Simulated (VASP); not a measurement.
# MnO (Fm-3m) in VASP: settings compared

Aim: see how the results for MnO move with the level of theory and the settings. Levels: r2SCAN, PBE. Tasks: single point.

Program: VASP 6.6.1. These are calculated values, not measurements. Logs are shortened: lines on timing, memory, paths and dates and some standing lists are left out, and cuts for length are marked.

**1. The cell of the first run**

It takes space group Fm-3m (No. 225, cubic). Conventional cell: a = 4.446 Å, b = 4.446 Å, c = 4.446 Å, α = 90.00°, β = 90.00°, γ = 90.00°. Within 2.9 Å of Mn (site symmetry m-3m) lie 6 O at 2.22 Å. Within 2.9 Å of O (site symmetry m-3m) lie 6 Mn at 2.22 Å.

**2. Single point, r2SCAN, collinear spin, antiferromagnetic start**

File POSCAR:

```
MnO
1.0
    0.0000000000      4.4460000000      4.4460000000
    2.2230000000      0.0000000000      2.2230000000
    2.2230000000      2.2230000000      0.0000000000
Mn O
2 2
Direct
    0.0000000000      0.0000000000      0.0000000000
    0.5000000000      0.0000000000      0.0000000000
    0.2500000000      0.5000000000      0.5000000000
    0.7500000000      0.5000000000      0.5000000000
```

File INCAR.step1:

```
PREC = Accurate
ENCUT = 520
ISMEAR = -1
SIGMA = 0.05
LREAL = False
LASPH = True
NELM = 150
ISPIN = 2
MAGMOM = 4.5 -4.5 0 0
LMAXMIX = 4
NBANDS = 31
GGA = PE
ALGO = Normal
EDIFF = 1E-4
LWAVE = True
LCHARG = False
```

File INCAR.step2:

```
PREC = Accurate
ENCUT = 520
EDIFF = 1E-6
ISMEAR = -1
SIGMA = 0.05
LREAL = False
LASPH = True
NELM = 150
ALGO = Normal
ISIF = 2
LWAVE = False
LCHARG = False
ISPIN = 2
MAGMOM = 4.5 -4.5 0 0
LORBIT = 11
LMAXMIX = 4
METAGGA = R2SCAN
LMIXTAU = True
NBANDS = 31
ISTART = 1
```

File KPOINTS:

```
Automatic mesh
0
Gamma
  4 8 8
```

Potentials or basis: VASP PAW PBE potentials, release 64 (Mn_pv, O).

The run is started by

```sh
cat potpaw_PBE.64/Mn_pv/POTCAR potpaw_PBE.64/O/POTCAR > POTCAR
cp INCAR.step1 INCAR
mpirun -np 1 vasp_std > vasp.out
cp INCAR.step2 INCAR
mpirun -np 1 vasp_std > vasp.out
```

OUTCAR:

```text
PREC = Accurate
   ENCUT = 520
   EDIFF = 1E-6
   ISMEAR = -1
   LREAL = False
   LASPH = True
   NELM = 150
   ISIF = 2
   ISPIN = 2
   LORBIT = 11
   METAGGA = R2SCAN
   ISTART = 1

 ion  position               nearest neighbor table
   1  0.000  0.000  0.000-   4 2.22   3 2.22   4 2.22   3 2.22   4 2.22   3 2.22   2 3.14   2 3.14
                             2 3.14   2 3.14   2 3.14   2 3.14
   2  0.500  0.000  0.000-   3 2.22   3 2.22   4 2.22   3 2.22   4 2.22   4 2.22   1 3.14   1 3.14
                             1 3.14   1 3.14   1 3.14   1 3.14
   3  0.250  0.500  0.500-   1 2.22   1 2.22   2 2.22   1 2.22   2 2.22   2 2.22
   4  0.750  0.500  0.500-   2 2.22   1 2.22   2 2.22   1 2.22   2 2.22   1 2.22

  LATTYP: Found a trigonal (rhomboedric) cell.
 ALAT       =     5.4452156982
 COS(alpha) =     0.8333333333

  Lattice vectors:

 A1 = (   2.2230000000,  -2.2230000000,  -4.4460000000)
 A2 = (   4.4460000000,  -2.2230000000,  -2.2230000000)
 A3 = (   2.2230000000,  -4.4460000000,  -2.2230000000)

Analysis of symmetry for initial positions (statically):
=====================================================================
 Subroutine PRICEL returns following result:

  LATTYP: Found a face centered cubic cell.
 ALAT       =     4.4460000000
[... 12 lines left out ...]
 Subroutine GETGRP returns: Found 12 space group operations
 (whereof 12 operations were pure point group operations)
 out of a pool of 12 trial point group operations.

The static configuration has the point symmetry D_3d.

Analysis of symmetry for dynamics (positions and initial velocities):
=====================================================================
 Subroutine PRICEL returns following result:

  LATTYP: Found a face centered cubic cell.
 ALAT       =     4.4460000000
[... 12 lines left out ...]
 Subroutine GETGRP returns: Found 12 space group operations
 (whereof 12 operations were pure point group operations)
 out of a pool of 12 trial point group operations.

The dynamic configuration has the point symmetry D_3d.

Analysis of structural, dynamic, and magnetic symmetry:
=====================================================================
 Subroutine PRICEL returns following result:

  LATTYP: Found a face centered cubic cell.
 ALAT       =     4.4460000000
[... 12 lines left out ...]
 Subroutine GETGRP returns: Found 12 space group operations
 (whereof 12 operations were pure point group operations)
 out of a pool of 12 trial point group operations.

The overall configuration has the point symmetry D_3d.

 Subroutine INISYM returns: Found 12 space group operations
 (whereof 12 operations are pure point group operations),
 and found     2 'primitive' translations

----------------------------------------------------------------------------------------

                                     Primitive cell

  volume of cell :      21.9709

  direct lattice vectors                    reciprocal lattice vectors
     0.000000000  2.223000000  2.223000000    -0.224921278  0.224921278  0.224921278
     2.223000000  0.000000000  2.223000000     0.224921278 -0.224921278  0.224921278
     2.223000000  2.223000000  0.000000000     0.224921278  0.224921278 -0.224921278

  length of vectors
     3.143796749  3.143796749  3.143796749     0.389575080  0.389575080  0.389575080

  position of ions in fractional coordinates (direct lattice)
     0.000000000  0.000000000  0.000000000
     0.500000000  0.500000000  0.500000000

  ion indices of the primitive-cell ions
   primitive index   ion index
                 1           1
                 2           3

----------------------------------------------------------------------------------------

 KPOINTS: Automatic mesh

Automatic generation of k-mesh.
 Grid dimensions read from file:
 generate k-points for:    4    8    8

 Generating k-lattice:

  Cartesian coordinates                     Fractional coordinates (reciprocal lattice)
    -0.028115160  0.028115160  0.028115160     0.250000000  0.000000000  0.000000000
     0.028115160 -0.028115160  0.028115160     0.000000000  0.125000000  0.000000000
     0.028115160  0.028115160 -0.028115160     0.000000000  0.000000000  0.125000000
[... 33 lines left out ...]
  0.000000  0.000000  0.000000      1.000000
  0.250000  0.000000  0.000000      2.000000
  0.500000  0.000000  0.000000      1.000000
  0.000000  0.125000  0.000000      6.000000
  0.250000  0.125000  0.000000      6.000000
  0.500000  0.125000  0.000000      6.000000
[... 16 lines left out ...]
  0.250000  0.375000  0.125000     12.000000
  0.500000  0.375000  0.125000     12.000000
 [... further k-points ...]
   k-points           NKPTS =     35   k-points in BZ     NKDIM =     35   number of bands    NBANDS=     31
   number of dos      NEDOS =    301   number of ions     NIONS =      4
   total plane-waves  NPLWV =  27648
   dimension x,y,z NGX =    48 NGY =   24 NGZ =   24
   dimension x,y,z NGXF=    96 NGYF=   48 NGZF=   48
   ions per type =               2   2
   NGX,Y,Z   is equivalent  to a cutoff of  12.69, 12.69, 12.69 a.u.
   NGXF,Y,Z  is equivalent  to a cutoff of  25.38, 25.38, 25.38 a.u.
 SYSTEM =  unknown system
   PREC   = accura    normal or accurate (medium, high low for compatibility)
   ISTART =      1    job   : 0-new  1-cont  2-samecut
   ICHARG =      0    charge: 1-file 2-atom 10-const
   ISPIN  =      2    spin polarized calculation?
   LNONCOLLINEAR =      F non collinear calculations
   LSORBIT =      F    spin-orbit coupling
   LASPH  =      T    aspherical Exc in radial PAW
   ENCUT  =  520.0 eV  38.22 Ry    6.18 a.u.  11.69  5.85  5.85*2*pi/ulx,y,z
   NELM   =    150;   NELMIN=  2; NELMDL=  0     # of ELM steps
   EDIFF  = 0.1E-05   stopping-criterion for ELM
   LREAL  =      F    real-space projection
   EDIFFG = 0.1E-04   stopping-criterion for IOM
   NSW    =      0    number of steps for IOM
   IBRION =     -1    ionic relax: 0-MD 1-quasi-New 2-CG
   NFREE  =      0    steps in history (QN), initial steepest desc. (CG)
   ISIF   =      2    stress and relaxation
   ISYM   =      2    0-nonsym 1-usesym 2-fastsym
   POTIM  = 0.5000    time-step for ionic-motion
   TEBEG  =    0.0;   TEEND  =   0.0 temperature during run
   PSTRESS=    0.0 pullay stress
   NELECT =      38.0000    total number of electrons
   NUPDOWN=      -1.0000    fix difference up-down
   EMIN   =  10.00;   EMAX   =-10.00  energy-range for DOS
   EFERMI =   0.00;   METHOD = LEGACY
   ISMEAR =    -1;   SIGMA  =   0.05  broadening in eV -4-tet -1-fermi 0-gaus
   EFERMI_NEDOS =   21; number of points for ismear=-14 and -15
   IALGO  =     38    algorithm
   IMIX   =      4    mixing-type and parameters
     AMIX     =   0.40;   BMIX     =  1.00
     AMIX_MAG =   1.60;   BMIX_MAG =  1.00
  volume/ion in A,a.u.               =      10.99        74.13
  Fermi-wavevector in a.u.,A,eV,Ry     =   1.559708  2.947420 33.098734  2.432688
  Thomas-Fermi vector in A             =   2.663027
   LORBIT       =     11    0 simple, 1 ext, 2 COOP (PROOUT), +10 PAW based schemes
   METAGGA = R2SCAN    functional components
   LHFCALC =     F    Hartree Fock is set to
   AEXX    =    0.0000 exact exchange contribution
   IVDW    =     0    specifies the selected vdW correction
   LEPSILON=     F    determine dielectric tensor
   LRPA    =     F    only Hartree local field effects (RPA)
 spin polarized calculation
  energy-cutoff  :      520.00
  volume of cell :       43.94
 maximum number of plane-waves:      1198
 NGX is ok and might be reduce to    48
   NGX = 23   NGY = 11   NGZ = 11

 number of electron      37.9999983 magnetization       0.0000000

 number of electron      37.9999983 magnetization      -0.0000000

 Free energy of the ion-electron system (eV)
  ---------------------------------------------------
  ext. energy  EPLUGINS =         0.00000000
  ---------------------------------------------------
  free energy    TOTEN  =       -49.18805649 eV

  energy without entropy =      -49.18805648  energy(sigma->0) =      -49.18805649

 E-fermi :   7.2305     XC(G=0): -12.5475

 val. band max:        6.3381262619   @ k =   0.5000   0.0000   0.0000
 cond. band min:       8.0026990558   @ k =   0.0000   0.0000   0.0000
 fundamental gap:      1.6645727939
 Fermi energy:         7.2304535331

 spin component 1

 k-point     1 :       0.0000    0.0000    0.0000
  band No.  band energies     occupation
      1     -45.2823      1.00000
      2     -45.2474      1.00000
      3     -45.2474      1.00000
      4     -38.9954      1.00000
      5     -38.9694      1.00000
      6     -38.9692      1.00000
[... 805 lines left out ...]
     30      19.8788      0.00000
     31      21.2960      0.00000

 [... further k-points ...]

 spin component 2

 k-point     1 :       0.0000    0.0000    0.0000
  band No.  band energies     occupation
      1     -45.2823      1.00000
      2     -45.2474      1.00000
      3     -45.2474      1.00000
      4     -38.9954      1.00000
      5     -38.9694      1.00000
      6     -38.9692      1.00000
[... 805 lines left out ...]
     30      19.8788      0.00000
     31      21.2960      0.00000

 [... further k-points ...]

------------------------ aborting loop because EDIFF is reached ----------------------------------------

  FORCE on cell =-STRESS in cart. coord.  units (eV):
  Direction    XX          YY          ZZ          XY          YZ          ZX
  --------------------------------------------------------------------------------------
  -------------------------------------------------------------------------------------
  Total       -0.8582149     -0.8582149     -0.8582149      0.3477185     -0.3477185      0.3477185
  in kB      -31.2916344    -31.2916344    -31.2916344     12.6782718    -12.6782718     12.6782718
  external PRESSURE =     -31.2916344 kB  Pullay stress =       0.0000000 kB

 VOLUME and BASIS-vectors are now :
 -----------------------------------------------------------------------------
  energy-cutoff  :      520.00
  volume of cell :       43.94
      direct lattice vectors                 reciprocal lattice vectors
     0.000000000  4.446000000  4.446000000    -0.112460639  0.112460639  0.112460639
     2.223000000  0.000000000  2.223000000     0.224921278 -0.224921278  0.224921278
     2.223000000  2.223000000  0.000000000     0.224921278  0.224921278 -0.224921278

 POSITION                                       TOTAL-FORCE (eV/Angst)
 -----------------------------------------------------------------------------------
      0.00000      0.00000      0.00000        -0.000000      0.000000      0.000000
      0.00000      2.22300      2.22300        -0.000000     -0.000000     -0.000000
      2.22300      2.22300      2.22300         0.000000     -0.000000      0.000000
      2.22300      4.44600      4.44600         0.000000     -0.000000     -0.000000
 -----------------------------------------------------------------------------------
    total drift:                                0.000000      0.000000      0.000000

  FREE ENERGIE OF THE ION-ELECTRON SYSTEM (eV)
  ---------------------------------------------------
  free  energy   TOTEN  =       -49.1880564869 eV

  energy  without entropy=      -49.1880564841  energy(sigma->0) =      -49.18805649

 total charge

# of ion       s       p       d       tot
------------------------------------------
    1        0.205   6.169   4.968  11.342
    2        0.205   6.169   4.968  11.342
    3        1.560   3.462   0.000   5.023
    4        1.560   3.462   0.000   5.023
--------------------------------------------------
tot          3.530  19.263   9.937  32.730

 magnetization (x)

# of ion       s       p       d       tot
------------------------------------------
    1        0.012   0.015   4.430   4.458
    2       -0.012  -0.015  -4.430  -4.458
    3        0.000   0.000   0.000   0.000
    4        0.000   0.000   0.000   0.000
--------------------------------------------------
tot         -0.000   0.000   0.000  -0.000
```

Wall time 4.3 min (1 thread of Intel Xeon Platinum 8375C at 2.90GHz (Ice Lake), shared host); peak memory 0.23 GiB.

Results:

- Free energy: -49.1881 eV
- Pressure: -3.1 GPa
- Band gap on the k mesh: 1.66 eV
- Net moment: 0.00 μB per cell
- Site moments: Mn +4.46, -4.46; O +0.00 μB
- Valence electrons inside the program's atomic spheres: Mn 11.34; O 5.02

Levels at points of the mesh, in eV from the valence-band top:
Spin up:
```tsv
k point	band 17	band 18	band 19	band 20	band 21	band 22
(0.00, 0.00, 0.00)	-1.90	-0.60	-0.60	1.66	3.47	3.52
(0.50, 0.00, 0.00)	-1.77	0.00	0.00	3.00	3.45	3.45
(0.00, 0.50, 0.00)	-1.37	-0.29	-0.15	2.76	4.33	4.40
(0.50, 0.50, 0.00)	-1.29	-0.25	-0.09	2.49	4.26	4.38
```
Spin down:
```csv
k point,band 16,band 17,band 18,band 19,band 20,band 21,band 22,band 23
"(0.00, 0.00, 0.00)",-2.16,-1.90,-0.60,-0.60,1.66,3.47,3.52,3.52
"(0.50, 0.00, 0.00)",-2.13,-1.77,0.00,0.00,3.00,3.45,3.45,3.92
"(0.00, 0.50, 0.00)",-1.59,-1.37,-0.29,-0.15,2.76,4.33,4.40,5.08
"(0.50, 0.50, 0.00)",-1.59,-1.29,-0.25,-0.09,2.49,4.26,4.38,4.70
```

Caveat: the cell stands under tension; the PAW data sets were made with another functional, which shifts forces and pressure a little.

**3. Single point, PBE**

File INCAR:

```
PREC = Accurate
ENCUT = 520
EDIFF = 1E-6
ISMEAR = -1
SIGMA = 0.05
LREAL = False
LASPH = True
NELM = 60
ALGO = Normal
ISIF = 2
LWAVE = False
LCHARG = True
GGA = PE
LELF = True
LVHAR = True
NBANDS = 27
```

KPOINTS is that of step 2.

POSCAR is that of step 2.

Potentials or basis: VASP PAW PBE potentials, release 64 (Mn_pv, O).

The run is started by

```sh
cat potpaw_PBE.64/Mn_pv/POTCAR potpaw_PBE.64/O/POTCAR > POTCAR
mpirun -np 1 vasp_std > vasp.out
```

It took 17 s on 1 thread of Intel Xeon 6975P-C (Granite Rapids), shared host; peak memory 0.18 GiB.

The run converged. Its results:

* Free energy: -28.5336 eV
* Pressure: -33.7 GPa
* Band gap on the k mesh: zero (bands 19 and 20 overlap by 0.75 eV)

Levels at points of the mesh, in eV from the Fermi level:
| k point | band 16 | band 17 | band 18 | band 19 | band 20 | band 21 | band 22 | band 23 |
| --- | --- | --- | --- | --- | --- | --- | --- | --- |
| (0.00, 0.00, 0.00) | -1.13 | -1.13 | -0.58 | -0.58 | -0.15 | -0.15 | 0.01 | 0.39 |
| (0.50, 0.00, 0.00) | -0.67 | -0.65 | -0.65 | -0.65 | -0.65 | 0.70 | 0.70 | 0.70 |
| (0.00, 0.50, 0.00) | -0.15 | -0.15 | -0.11 | 0.01 | 0.15 | 0.19 | 0.19 | 1.73 |
| (0.50, 0.50, 0.00) | -1.13 | 0.01 | 0.01 | 0.08 | 0.08 | 0.75 | 0.75 | 0.82 |

Caveat: the cell stands under tension; the run has no spin polarisation; semilocal functionals often make such compounds metallic where correlation or magnetic order opens a gap, which also shifts bond lengths. Spin polarisation is off, so any magnetic state and its effect on volume and gap are missing.

**4. Single point, r2SCAN**

POSCAR is that of step 3.

File INCAR.step1:

```
ALGO = Normal
EDIFF = 1E-4
ENCUT = 520
GGA = PE
ISMEAR = -1
LASPH = True
LCHARG = False
LREAL = False
LWAVE = True
NBANDS = 27
NELM = 60
PREC = Accurate
SIGMA = 0.05
```

File INCAR.step2:

```
ALGO = Normal
EDIFF = 1E-7
ENCUT = 520
ISIF = 2
ISMEAR = -1
ISTART = 1
LASPH = True
LCHARG = True
LELF = True
LMIXTAU = True
LREAL = False
LVHAR = True
LWAVE = False
METAGGA = R2SCAN
NBANDS = 27
NELM = 60
PREC = Accurate
SIGMA = 0.05
```

File KPOINTS:

```
k-points
0
Gamma
  4 8 8
```

The run is started by

```sh
cat potpaw_PBE.64/Mn_pv/POTCAR potpaw_PBE.64/O/POTCAR > POTCAR
cp INCAR.step1 INCAR
mpirun -np 1 vasp_std > vasp.out
cp INCAR.step2 INCAR
mpirun -np 1 vasp_std > vasp.out
```

Run time: 64 s. Hardware: 1 thread of Intel Xeon 6975P-C (Granite Rapids), shared host; peak memory 0.19 GiB.

It converged, with:

- Free energy: -42.4577 eV
- Pressure: -36.2 GPa
- Band gap on the k mesh: zero (bands 19 and 20 overlap by 0.75 eV)

Levels at points of the mesh, in eV from the Fermi level:
| k point | band 16 | band 17 | band 18 | band 19 | band 20 | band 21 | band 22 | band 23 |
| --- | --- | --- | --- | --- | --- | --- | --- | --- |
| (0.00, 0.00, 0.00) | -1.18 | -1.18 | -0.20 | -0.20 | 0.00 | 0.28 | 0.28 | 1.11 |
| (0.50, 0.00, 0.00) | -0.68 | -0.68 | -0.68 | -0.66 | -0.66 | 1.52 | 1.52 | 1.52 |
| (0.00, 0.50, 0.00) | -0.20 | -0.20 | 0.00 | 0.09 | 0.09 | 0.77 | 1.03 | 2.57 |
| (0.50, 0.50, 0.00) | -1.11 | -0.05 | -0.05 | 0.03 | 0.03 | 1.59 | 1.59 | 1.66 |

Caveat: the cell stands under tension; the PAW data sets were made with another functional, which shifts forces and pressure a little; the run has no spin polarisation; semilocal functionals often make such compounds metallic where correlation or magnetic order opens a gap, which also shifts bond lengths. With open d or f shells a metallic result of r2SCAN can be an artefact of self-interaction; +U or a hybrid may open a gap.

**5. Overview**

| level | spin | gap on the mesh (eV) | pressure (GPa) |
| --- | --- | --- | --- |
| r2SCAN | collinear, antiferromagnetic start | 1.66 | -3.1 |
| PBE | off | none | -33.7 |
| r2SCAN | off | none | -36.2 |

Alike in all rows: task single point; potentials or basis VASP PAW PBE potentials, release 64 (Mn_pv, O); cell as given; k mesh 4 × 8 × 8; cutoff (eV) 520; smearing fermi-dirac 0.05 eV.

On the cell as given the gap runs from zero (PBE) to 1.66 eV (r2SCAN). The pressure there spans -36.2 GPa (r2SCAN) to -3.1 GPa (r2SCAN); a positive pressure means that this level wants a larger cell, a negative one a smaller.

Caveats: the cell stands under tension; the PAW data sets were made with another functional, which shifts forces and pressure a little (at least some runs); semilocal functionals often make such compounds metallic where correlation or magnetic order opens a gap, which also shifts bond lengths (at least some runs).

Absolute energies hang on the potentials; compare differences alone.
